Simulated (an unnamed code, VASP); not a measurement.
**Two plane-wave programs on MoS2**

```xyz
9
Lattice="3.1850 0.0000 0.0000 -1.5925 2.7583 0.0000 0.0000 0.0000 56.4427" Properties=species:S:1:pos:R:3 pbc="T T T"
S     0.0000    1.8388   19.3735
S     0.0000    1.8388   22.4988
S     1.5925    0.9194   26.6587
S     1.5925    0.9194   29.7840
S     0.0000    1.8388   33.9439
S     0.0000    1.8388   37.0692
Mo    1.5925    0.9194   20.9361
Mo    0.0000    1.8388   28.2214
Mo    1.5925    0.9194   35.5066
```

Alike in both runs: functional PBE; k mesh 12 × 12 × 1; occupations gaussian, width 0.02 eV; no spin polarisation.

The unnamed code relaxed the structure, and its values are those at the end. VASP's run is a single point on that final structure, the one shown.

```csv
,VASP,unnamed code
version,VASP 6.6.1,unnamed code
potentials or method,"VASP PAW PBE potentials, release 64 (S, Mo_sv), cutoff 520 eV","scalar-relativistic, plane waves, PAW"
valence electrons in the cell,78,78
```

The unnamed code gave:

```
gap on the k mesh at the Fermi level (eV) : 1.48
least direct gap on the mesh (eV)         : 1.67
rms of the force components (eV/Å)        : 0.000
```

Question: Estimate VASP's values.

Answer: gap on the k mesh at the Fermi level (eV): 1.49; least direct gap on the mesh (eV): 1.67; rms of the force components (eV/Å): 0.006.

Cost of the runs:

- unnamed code: 5.7 min of wall time on 2 threads of an Intel Xeon Platinum 8488C (Sapphire Rapids), started by `dft run input.yaml --threads 2 --pin off --max-ram 5120MiB --backend cpu --events-out ev --progress --plain --runs-dir out`.

Each run was timed once on a host shared with other jobs, which can slow it. The unnamed code's time covers its whole relaxation, of 10 steps. The unnamed code was a development build.
